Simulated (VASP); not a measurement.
C: vibrations by perturbation theory with PBE

C:

```
CELL_PARAMETERS angstrom
0.00000 1.78580 1.78580
1.78580 0.00000 1.78580
1.78580 1.78580 0.00000
ATOMIC_POSITIONS crystal
C 0.00000 0.00000 0.00000
C 0.25000 0.25000 0.25000
```

```
Program                : VASP 6.6.1
Task                   : vibrations by perturbation theory
Functional             : PBE
Potentials or basis    : VASP PAW PBE potentials, release 64 (C)
Cutoff                 : 600 eV
k mesh                 : 12 × 12 × 12
Occupations            : gaussian, width 0.01 eV
Spin                   : no spin polarisation
Dipole correction      : no
Further INCAR settings : ALGO = Normal; EDIFF = 1e-08; IBRION = 8; NSW = 1
```

```yaml
Highest_phonon_frequency_at_Γ: 1294 cm⁻¹
```

Phonon frequencies in cm⁻¹ (negative: imaginary):
| q point | frequencies |
| --- | --- |
| (0.000, 0.000, 0.000) | 0 0 0 1294 1294 1294 |

Wall time 57 s on 1 thread of Intel Xeon 8481C (shared host), peak memory 0.17 GiB.
